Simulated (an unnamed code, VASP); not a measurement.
**H: VASP beside the unnamed code**

File INCAR:

```
ALGO = Normal
EDIFF = 1E-6
ENCUT = 500
GGA = PE
GGA_COMPAT = F
ISIF = 2
ISMEAR = -1
LASPH = T
LCHARG = F
LREAL = F
LWAVE = F
NBANDS = 8
NELM = 120
PREC = Accurate
SIGMA = 0.01
```

Contents of KPOINTS:

```
k-points
0
Gamma
  1 1 1
```

The input POSCAR:

```
H
1.0
    9.0000000000      0.0000000000      0.0000000000
    0.0000000000      9.2000000000      0.0000000000
    0.0000000000      0.0000000000      9.8000000000
H
2
Direct
    0.5000000000      0.5000000000      0.4617225275
    0.5000000000      0.5000000000      0.5382774725
```

Input for the unnamed code:

```yaml
crystal:
  lattice:
    - [9.0, 0.0, 0.0]
    - [0.0, 9.2, 0.0]
    - [0.0, 0.0, 9.8]
  atoms:
    - { symbol: H, position: [0.5, 0.5, 0.4617225275] }
    - { symbol: H, position: [0.5, 0.5, 0.5382774725] }
kpoints:
  mp_grid: { grid: [1, 1, 1] }
scf:
  occupations: { method: fermi_dirac, width: 0.01 }
hamiltonian:
  xc: pbe
  pseudopotentials: { kind: all_electron, lapw: { basis_error: 0.0005 } }
output:
  forces: true
  stress: true
  eigenvalues: true
```

Alike in both runs: task single point; functional PBE; k mesh 1 × 1 × 1; occupations fermi-dirac, width 0.01 eV; no spin polarisation.

```csv
,VASP,unnamed code
version,VASP 6.6.1,unnamed code
potentials or method,"VASP PAW PBE potentials, release 64 (H), cutoff 500 eV","all-electron LAPW, scalar-relativistic"
```

|  | VASP | unnamed code | unnamed code less VASP |
| --- | --- | --- | --- |
| gap on the k mesh at the Fermi level (eV) | 10.10 | 10.10 | -0.004 |
| rms of the force components (eV/Å) | 0.005 | 0.004 | -0.0009 |

Atom by atom the forces differ by 0.001 eV/Å (rms over components). The unnamed code ran all-electron here, and VASP with PAW potentials.

Run times:

- unnamed code: 8 s of wall time on 4 threads of an Arm Neoverse V1, started by `dft run input.yaml --threads 4 --pin off --max-ram 10240MiB --backend cpu --events-out ev --progress --plain --runs-dir out`.

Each time is that of a single run on a host shared with other jobs, which can slow it. A run may also have computed things that aren't shown. The unnamed code was a development build.
